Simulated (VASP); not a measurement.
# SiC (P1) in VASP: notebook

The runs below take SiC through single point, with PBE.

All numbers are computed with VASP 6.6.1; they aren't measurements. Logs are shortened: lines on timing, memory, paths and dates and some standing lists are left out, and cuts for length are marked.

### 1 The cell of the first run

The typed cell holds 24 atoms: a = 5.240 Å, b = 5.240 Å, c = 7.860 Å, α = 90.00°, β = 90.00°, γ = 90.00°.

### 2 Single point, PBE

Input file INCAR:

```
ALGO     = Normal         # electronic algorithm
EDIFF    = 1E-6           # SCF threshold, eV
ENCUT    = 520            # plane-wave cutoff, eV
GGA      = PE             # functional
ISIF     = 2              # what is computed and relaxed
ISMEAR   = -1             # smearing method
LASPH    = True           # aspherical terms in the spheres
LCHARG   = True           # write CHGCAR
LELF     = True           # ELF
LREAL    = Auto         
LVHAR    = True         
LWAVE    = False          # write WAVECAR
NBANDS   = 66             # bands
NELM     = 60             # most SCF steps
PREC     = Accurate       # precision mode
SIGMA    = 0.039          # smearing width, eV
```

Input file KPOINTS:

```
k-points
0
Gamma
  4 4 2
```

Input file POSCAR:

```
SiC
1.0
    5.2402457320      0.0000000000      0.0000000000
    0.0000000000      5.2402457320      0.0000000000
    0.0000000000      0.0000000000      7.8603685980
Si C
12 12
Direct
    0.0215884914      0.0332451967     -0.0110590234
    0.0022000877     -0.0218262665      0.3355201435
   -0.0083456010     -0.0307016137      0.6578680040
    0.0389590509      0.5000309402     -0.0036494472
   -0.0033051885      0.4975035778      0.3534437305
    0.0017896107      0.5110378667      0.6554393647
    0.4980253090     -0.0101096404      0.0018141643
    0.4817056545      0.0103821467      0.3357589364
    0.4755750260     -0.0075880029      0.6641719068
    0.5381843036      0.5104226284      0.0005612968
    0.4843019068      0.5133223016      0.3319063181
    0.5041729215      0.4677360806      0.6740225899
    0.1734869024      0.1515478549      0.2060470803
    0.2746079237      0.3297194613      0.5440157095
    0.3083756149      0.2880817193      0.8872143734
    0.3689078907      0.6819640114      0.1401494073
    0.2518225418      0.8332880218      0.4719164189
    0.1162094358      0.7615885216      0.8213259874
    0.6777394003      0.2728904470      0.1173743939
    0.7396941285      0.2469544495      0.4446372910
    0.8180801472      0.2593466165      0.7508448143
    0.8389862279      0.7499068175      0.2332169258
    0.7470464555      0.7415896503      0.5459648548
    0.6035505130      0.7451910082      0.8471179076
```

Potentials or basis: VASP PAW PBE potentials, release 64 (Si, C).

Run with:

```sh
> cat potpaw_PBE.64/Si/POTCAR potpaw_PBE.64/C/POTCAR > POTCAR
> mpirun -np 1 vasp_std > vasp.out
```

OUTCAR:

```text
EDIFF = 1E-6
   ENCUT = 520
   GGA = PE
   ISIF = 2
   ISMEAR = -1
   LASPH = True
   LREAL = Auto
   NELM = 60
   PREC = Accurate

 ion  position               nearest neighbor table
   1  0.022  0.033  0.989-  13 1.98  18 2.00  15 2.16  19 2.42   4 2.45  21 2.46   7 2.51  22 2.61
                             3 2.63   2 2.74   7 2.75   4 2.80
   2  0.002  0.978  0.336-  13 1.63  22 1.68  17 1.85  20 2.15  23 2.46   8 2.52   5 2.52   3 2.53
                             5 2.73   8 2.73   1 2.74
   3  0.992  0.969  0.658-  18 1.81  21 1.92  23 1.96  17 2.12   6 2.40   2 2.53   9 2.54  14 2.56
                            20 2.58   1 2.63   9 2.71   6 2.84
   4  0.039  0.500  0.996-  18 1.98  15 1.99  16 2.28  19 2.43   1 2.45  22 2.51  13 2.56  21 2.58
                            10 2.62  10 2.62   6 2.69   1 2.80   5 2.82
   5  0.997  0.498  0.353-  22 1.82  20 2.01  14 2.27  13 2.34  23 2.37   6 2.38  17 2.40   2 2.52
                            11 2.56  11 2.69   2 2.73   4 2.82
   6  0.002  0.511  0.655-  21 1.80  14 1.93  18 1.95  23 2.00   5 2.38   3 2.40  20 2.56  17 2.58
                            12 2.62  12 2.65   4 2.69   3 2.84
   7  0.498  0.990  0.002-  24 1.85  19 1.98  15 2.06  16 2.06  13 2.49   1 2.51  10 2.52   8 2.63
                             9 2.66  10 2.74   1 2.75
   8  0.482  0.010  0.336-  17 1.86  20 2.02  13 2.05  16 2.38  19 2.43  22 2.45   2 2.52  23 2.58
                            14 2.58   9 2.58  11 2.60   7 2.63  11 2.64   2 2.73
   9  0.476  0.992  0.664-  24 2.05  17 2.09  23 2.15  14 2.26  21 2.38  12 2.50  15 2.50   3 2.54
                            18 2.56  20 2.58   8 2.58   7 2.66   3 2.71  12 2.75
  10  0.538  0.510  0.001-  16 1.67  19 1.71  24 1.76  15 1.90   7 2.52  12 2.58   4 2.62  11 2.62
                             4 2.62   7 2.74
  11  0.484  0.513  0.332-  16 1.85  20 2.13  14 2.22  19 2.34  17 2.35  22 2.37  23 2.48   5 2.56
                             8 2.60  10 2.62   8 2.64   5 2.69  12 2.70
  12  0.504  0.468  0.674-  14 1.74  24 2.06  21 2.06  23 2.17  15 2.18  20 2.47   9 2.50  10 2.58
                             6 2.62   6 2.65  11 2.70   9 2.75
  13  0.173  0.152  0.206-   2 1.63   1 1.98   8 2.05   5 2.34   7 2.49   4 2.56
  14  0.275  0.330  0.544-  12 1.74   6 1.93  11 2.22   9 2.26   5 2.27   3 2.56   8 2.58
  15  0.308  0.288  0.887-  10 1.90   4 1.99   7 2.06   1 2.16  12 2.18   9 2.50
  16  0.369  0.682  0.140-  10 1.67  11 1.85   7 2.06   4 2.28   8 2.38
  17  0.252  0.833  0.472-   2 1.85   8 1.86   9 2.09   3 2.12  11 2.35   5 2.40   6 2.58
  18  0.116  0.762  0.821-   3 1.81   6 1.95   4 1.98   1 2.00   9 2.56
  19  0.678  0.273  0.117-  10 1.71   7 1.98  11 2.34   1 2.42   8 2.43   4 2.43
  20  0.740  0.247  0.445-   5 2.01   8 2.02  11 2.13   2 2.15  12 2.47   6 2.56   3 2.58   9 2.58

  21  0.818  0.259  0.751-   6 1.80   3 1.92  12 2.06   9 2.38   1 2.46   4 2.58
  22  0.839  0.750  0.233-   2 1.68   5 1.82  11 2.37   8 2.45   4 2.51   1 2.61
  23  0.747  0.742  0.546-   3 1.96   6 2.00   9 2.15  12 2.17   5 2.37   2 2.46  11 2.48   8 2.58

  24  0.604  0.745  0.847-  10 1.76   7 1.85   9 2.05  12 2.06

  LATTYP: Found a simple tetragonal cell.
 ALAT       =     5.2402457320
 C/A-ratio  =     1.5000000000

  Lattice vectors:

 A1 = (   5.2402457320,   0.0000000000,   0.0000000000)
 A2 = (   0.0000000000,   5.2402457320,   0.0000000000)
 A3 = (   0.0000000000,   0.0000000000,   7.8603685980)

Analysis of symmetry for initial positions (statically):
=====================================================================
 Subroutine PRICEL returns:
 Original cell was already a primitive cell.

 Routine SETGRP: Setting up the symmetry group for a
 simple tetragonal supercell.

 Subroutine GETGRP returns: Found  1 space group operations
 (whereof  1 operations were pure point group operations)
 out of a pool of 16 trial point group operations.

The static configuration has the point symmetry C_1 .

Analysis of symmetry for dynamics (positions and initial velocities):
=====================================================================
 Subroutine PRICEL returns:
 Original cell was already a primitive cell.

 Routine SETGRP: Setting up the symmetry group for a
 simple tetragonal supercell.

 Subroutine GETGRP returns: Found  1 space group operations
 (whereof  1 operations were pure point group operations)
 out of a pool of 16 trial point group operations.

The dynamic configuration has the point symmetry C_1 .

 Subroutine INISYM returns: Found  1 space group operations
 (whereof  1 operations are pure point group operations),
 and found     1 'primitive' translations

----------------------------------------------------------------------------------------

                                     Primitive cell

[... 74 lines left out ...]
     0.047707686  0.000000000  0.000000000     0.250000000  0.000000000  0.000000000
     0.000000000  0.047707686  0.000000000     0.000000000  0.250000000  0.000000000
     0.000000000  0.000000000  0.063610249     0.000000000  0.000000000  0.500000000

  Length of vectors
     0.047707686  0.047707686  0.063610249

  Shift w.r.t. Gamma in fractional coordinates (k-lattice)
     0.000000000  0.000000000  0.000000000

 Subroutine IBZKPT returns following result:
 ===========================================

 Found     20 irreducible k-points:

 Following reciprocal coordinates:
            Coordinates               Weight
  0.000000  0.000000  0.000000      1.000000
  0.250000  0.000000  0.000000      2.000000
  0.000000  0.250000  0.000000      2.000000
  0.500000  0.000000  0.000000      1.000000
  0.000000  0.500000  0.000000      1.000000
  0.250000  0.250000  0.000000      2.000000
[... 12 lines left out ...]
 -0.250000  0.500000  0.500000      2.000000
  0.500000  0.500000  0.500000      1.000000
   k-points           NKPTS =     20   k-points in BZ     NKDIM =     20   number of bands    NBANDS=     66
   number of dos      NEDOS =    301   number of ions     NIONS =     24
   total plane-waves  NPLWV =  96000
   dimension x,y,z NGX =    40 NGY =   40 NGZ =   60
   dimension x,y,z NGXF=    80 NGYF=   80 NGZF=  120
   ions per type =              12  12
   NGX,Y,Z   is equivalent  to a cutoff of  12.69, 12.69, 12.69 a.u.
   NGXF,Y,Z  is equivalent  to a cutoff of  25.38, 25.38, 25.38 a.u.
 SYSTEM =  unknown system
   PREC   = accura    normal or accurate (medium, high low for compatibility)
   ISTART =      0    job   : 0-new  1-cont  2-samecut
   ICHARG =      2    charge: 1-file 2-atom 10-const
   ISPIN  =      1    spin polarized calculation?
   LNONCOLLINEAR =      F non collinear calculations
   LSORBIT =      F    spin-orbit coupling
   LASPH  =      T    aspherical Exc in radial PAW
   ENCUT  =  520.0 eV  38.22 Ry    6.18 a.u.   9.74  9.74 14.62*2*pi/ulx,y,z
   NELM   =     60;   NELMIN=  2; NELMDL= -5     # of ELM steps
   EDIFF  = 0.1E-05   stopping-criterion for ELM
   LREAL  =      T    real-space projection
   EDIFFG = 0.1E-04   stopping-criterion for IOM
   NSW    =      0    number of steps for IOM
   IBRION =     -1    ionic relax: 0-MD 1-quasi-New 2-CG
   NFREE  =      0    steps in history (QN), initial steepest desc. (CG)
   ISIF   =      2    stress and relaxation
   ISYM   =      2    0-nonsym 1-usesym 2-fastsym
   POTIM  = 0.5000    time-step for ionic-motion
   TEBEG  =    0.0;   TEEND  =   0.0 temperature during run
   PSTRESS=    0.0 pullay stress
   NELECT =      96.0000    total number of electrons
   NUPDOWN=      -1.0000    fix difference up-down
   EMIN   =  10.00;   EMAX   =-10.00  energy-range for DOS
   EFERMI =   0.00;   METHOD = LEGACY
   ISMEAR =    -1;   SIGMA  =   0.04  broadening in eV -4-tet -1-fermi 0-gaus
   EFERMI_NEDOS =   21; number of points for ismear=-14 and -15
   IALGO  =     38    algorithm
   IMIX   =      4    mixing-type and parameters
     AMIX     =   0.40;   BMIX     =  1.00
     AMIX_MAG =   1.60;   BMIX_MAG =  1.00
  volume/ion in A,a.u.               =       8.99        60.69
  Fermi-wavevector in a.u.,A,eV,Ry     =   1.249635  2.361468 21.246689  1.561588
  Thomas-Fermi vector in A             =   2.383666
   LORBIT       =      0    0 simple, 1 ext, 2 COOP (PROOUT), +10 PAW based schemes
   GGA     = PE    functional components
   LHFCALC =     F    Hartree Fock is set to
   AEXX    =    0.0000 exact exchange contribution
   IVDW    =     0    specifies the selected vdW correction
   LEPSILON=     F    determine dielectric tensor
   LRPA    =     F    only Hartree local field effects (RPA)
 non-spin polarized calculation
  energy-cutoff  :      520.00
  volume of cell :      215.85
 maximum number of plane-waves:      5832
 NGX is ok and might be reduce to    40

 number of electron      96.0000000 magnetization

 Free energy of the ion-electron system (eV)
  ---------------------------------------------------
  ext. energy  EPLUGINS =         0.00000000
  ---------------------------------------------------
  free energy    TOTEN  =      -140.63605876 eV

  energy without entropy =     -140.59444487  energy(sigma->0) =     -140.61525182

 E-fermi :  11.4681     XC(G=0): -12.3156

 val. band max:       11.4552683093   @ k =   0.5000   0.5000   0.5000
 cond. band min:      11.4760766870   @ k =   0.0000   0.0000   0.0000
 fundamental gap:      0.0208083778
 Fermi energy:        11.4681111775

 k-point     1 :       0.0000    0.0000    0.0000
  band No.  band energies     occupation
      1      -6.7242      2.00000
      2      -4.7692      2.00000
      3      -4.6000      2.00000
      4      -2.7599      2.00000
      5      -2.4886      2.00000
      6      -2.2794      2.00000
[... 1249 lines left out ...]
     59      14.4024      0.00000
     60      14.7254      0.00000
 [bands above 60 left out]

------------------------ aborting loop because EDIFF is reached ----------------------------------------

  FORCE on cell =-STRESS in cart. coord.  units (eV):
  Direction    XX          YY          ZZ          XY          YZ          ZX
  --------------------------------------------------------------------------------------
  -------------------------------------------------------------------------------------
  Total       26.1107063     19.7970595     37.5196431      3.3526630     -3.7215962     -2.5127999
  in kB      193.8130358    146.9484645    278.4986297     24.8859525    -27.6244485    -18.6518651
  external PRESSURE =     206.4200433 kB  Pullay stress =       0.0000000 kB

 VOLUME and BASIS-vectors are now :
 -----------------------------------------------------------------------------
  energy-cutoff  :      520.00
  volume of cell :      215.85
      direct lattice vectors                 reciprocal lattice vectors
     5.240245732  0.000000000  0.000000000     0.190830746  0.000000000  0.000000000
     0.000000000  5.240245732  0.000000000     0.000000000  0.190830746  0.000000000
     0.000000000  0.000000000  7.860368598     0.000000000  0.000000000  0.127220497

 POSITION                                       TOTAL-FORCE (eV/Angst)
 -----------------------------------------------------------------------------------
      0.11313      0.17421      7.77344        -0.192847      0.557545      0.760153
      0.01153      5.12587      2.63731        -2.611579      1.170221      5.193256
      5.19651      5.07936      5.17109        -0.880932      1.245521     -1.417341
      0.20416      2.62029      7.83168         1.208932      1.258460      1.064805
      5.22293      2.60704      2.77820         0.066853     -2.161881     -0.414892
      0.00938      2.67796      5.15200         0.459933      0.190131     -0.060343
[... 16 lines left out ...]
      3.91471      3.88611      4.29149         0.287734     -1.039549      1.206615
      3.16275      3.90498      6.65866        -0.343569      2.032002     -2.131240
 -----------------------------------------------------------------------------------
    total drift:                               -0.002418      0.004382      0.024317

  FREE ENERGIE OF THE ION-ELECTRON SYSTEM (eV)
  ---------------------------------------------------
  free  energy   TOTEN  =      -140.6360587604 eV

  energy  without entropy=     -140.5944448718  energy(sigma->0) =     -140.61525182
```

Run time: 12 min. Hardware: 1 thread of Intel Xeon 8259CL, shared host; peak memory 0.38 GiB.

Results:

```yaml
Free_energy: -140.6361 eV
Pressure: 20.6 GPa
Largest_force: 6.196 eV/Å
Band_gap_on_the_k_mesh: zero (bands 48 and 49 overlap by 0.58 eV)
```

Forces on the atoms (eV/Å):
```
Si  -0.193  0.558  0.760
Si  -2.612  1.170  5.193
Si  -0.881  1.246 -1.417
Si   1.209  1.258  1.065
Si   0.067 -2.162 -0.415
Si   0.460  0.190 -0.060
Si  -0.277  1.117  1.286
Si   0.775  0.997 -1.586
Si   0.243 -1.002 -0.440
Si   0.319 -1.624 -2.804
Si   0.990 -0.356  1.209
Si   3.066  0.957  2.481
C    3.188  4.464 -2.881
C   -1.657  0.263 -1.669
C   -0.205 -1.576 -0.360
C   -3.142  2.762  1.977
C    0.456 -0.260  1.520
C   -0.712 -0.112  1.423
C    2.589 -3.994  0.602
C    0.287 -0.723 -2.162
C   -1.326 -1.091 -0.263
C   -2.589 -3.074 -2.534
C    0.288 -1.040  1.207
C   -0.344  2.032 -2.131
```

Stress tensor (GPa, compression positive):
```
19.38  2.49 -1.87
 2.49 14.69 -2.76
-1.87 -2.76 27.85
```

Levels at points of the mesh, in eV from the Fermi level:
| k point | band 44 | band 45 | band 46 | band 47 | band 48 | band 49 | band 50 | band 51 | band 52 | band 53 |
| --- | --- | --- | --- | --- | --- | --- | --- | --- | --- | --- |
| (0.00, 0.00, 0.00) | -1.18 | -0.76 | -0.69 | 0.01 | 0.32 | 0.43 | 1.16 | 1.30 | 1.63 | 1.85 |
| (0.50, 0.00, 0.00) | -1.26 | -1.12 | -0.85 | -0.69 | -0.25 | 0.05 | 0.33 | 0.45 | 0.82 | 1.00 |
| (0.00, 0.50, 0.00) | -1.21 | -0.85 | -0.70 | -0.10 | 0.28 | 0.56 | 0.77 | 0.88 | 1.03 | 1.23 |
| (0.50, 0.50, 0.00) | -1.87 | -1.48 | -1.02 | -0.26 | 0.16 | 0.28 | 0.79 | 0.99 | 1.22 | 1.35 |
| (0.00, 0.00, 0.50) | -1.03 | -0.88 | -0.41 | -0.17 | -0.01 | 0.19 | 0.50 | 0.80 | 1.37 | 1.72 |
| (0.50, 0.00, 0.50) | -1.60 | -1.15 | -0.86 | -0.33 | -0.13 | 0.07 | 0.34 | 0.46 | 0.82 | 1.28 |
| (0.00, 0.50, 0.50) | -1.41 | -0.69 | -0.55 | -0.14 | 0.08 | 0.33 | 0.49 | 0.53 | 0.78 | 1.22 |
| (0.50, 0.50, 0.50) | -1.94 | -1.79 | -1.58 | -1.01 | -0.67 | -0.26 | -0.01 | 0.33 | 0.60 | 0.84 |

Caveat: the k points lie up to 0.40 Å⁻¹ apart, too coarse for converged energies and pressures of a metal; the structure was generated, so it needn't be the stable form of SiC; semilocal functionals underestimate gaps, and a narrow one can read as zero; forces of over 1 eV/Å act on the atoms, so gaps and moduli don't describe the material at rest.

(Part 1 of 2 ends here.)

The gap in the log of VASP goes by the Fermi energy; the results here count the filled bands.